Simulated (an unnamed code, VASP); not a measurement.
# One calculation of MgO, two programs

```xyz
2
Lattice="0.0000 2.1021 1.9760 2.1021 0.0000 1.9760 2.1021 2.1021 0.0000" Properties=species:S:1:pos:R:3 pbc="T T T"
Mg    0.0000    0.0000    0.0000
O     2.1021    2.1021    1.9760
```

Change from the starting cell: strain -0.0600 x Voigt [0, 0, 1, 0, 0, 0], atoms carried along.

Alike in both runs: task single point; functional r2SCAN; k mesh 10 × 10 × 10; occupations gaussian, width 0.05 eV; no spin polarisation.

```csv
,VASP,unnamed code
version,VASP 6.6.1,unnamed code
potentials or method,"VASP PAW PBE potentials, release 64 (Mg_sv, O)","scalar-relativistic, plane waves, PAW"
plane-wave cutoff (eV),920,500
valence electrons in the cell,16,16
```

```csv
,VASP,unnamed code,unnamed code less VASP
gap on the k mesh at the Fermi level (eV),6.27,6.26,-0.014
least direct gap on the mesh (eV),6.27,6.26,-0.014
pressure (GPa),13.9,13.4,-0.54
"traceless stress, the component that is largest in VASP (GPa)",14.16,13.87,-0.293
```

VASP's potentials were made for PBE, not for r2SCAN. With one functional, cell and mesh, what is left measures potentials, basis and numerics.

How long it took:

|  | VASP | unnamed code |
| --- | --- | --- |
| wall time | not given | 3.2 s |
| run on | 1 core | 1 thread |
| processor | Intel Xeon Platinum 8259CL (Skylake/Cascade Lake) | Arm Neoverse V1 |
| launch command | `mpirun -np 1 vasp_std > vasp.out` | `dft run input.yaml --threads 1 --pin off --max-ram 2560MiB --backend cpu --events-out ev --progress --plain --runs-dir out` |

Each run was timed once on a host shared with other jobs, which can slow it. A time includes anything else that the run computed. The unnamed code was a development build. These times show the scale of the cost.
